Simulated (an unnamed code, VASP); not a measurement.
# One calculation of Li2Cu, two programs

```xyz
3
Lattice="0.0000 2.7759 0.0000 2.7759 0.0000 0.0000 1.3880 1.3880 -4.8754" Properties=species:S:1:pos:R:3 pbc="T T T"
Li    1.3880    1.3880   -1.5601
Li    2.7759    2.7759   -3.3153
Cu    0.0000    0.0000    0.0000
```

Alike in both runs: task single point; functional LDA; k mesh 12 × 12 × 12; no spin polarisation.

```csv
,VASP,unnamed code
version,VASP 6.6.1,unnamed code
potentials or method,"VASP PAW LDA potentials, release 64 (Li_sv, Cu)",PAW plane waves
plane-wave cutoff (eV),520,420
occupations,"fermi-dirac, width 0.1 eV",fermi-dirac
valence electrons in the cell,17,25
```

```tsv
	VASP	unnamed code	unnamed code less VASP
rms of the force components (eV/Å)	0.178	0.181	+0.0029
```

LDA's correlation is that of Perdew and Zunger in VASP and of Perdew and Wang (1992) in the unnamed code. Atom by atom the forces differ by 0.003 eV/Å (rms over components). VASP's potentials hold 17 valence electrons a cell and the unnamed code's 25, so a difference there can come from the potentials and not from the codes.

Noted on VASP's run: the cutoff is under 1.25 times that of the potentials, so the pressure is a little rough.
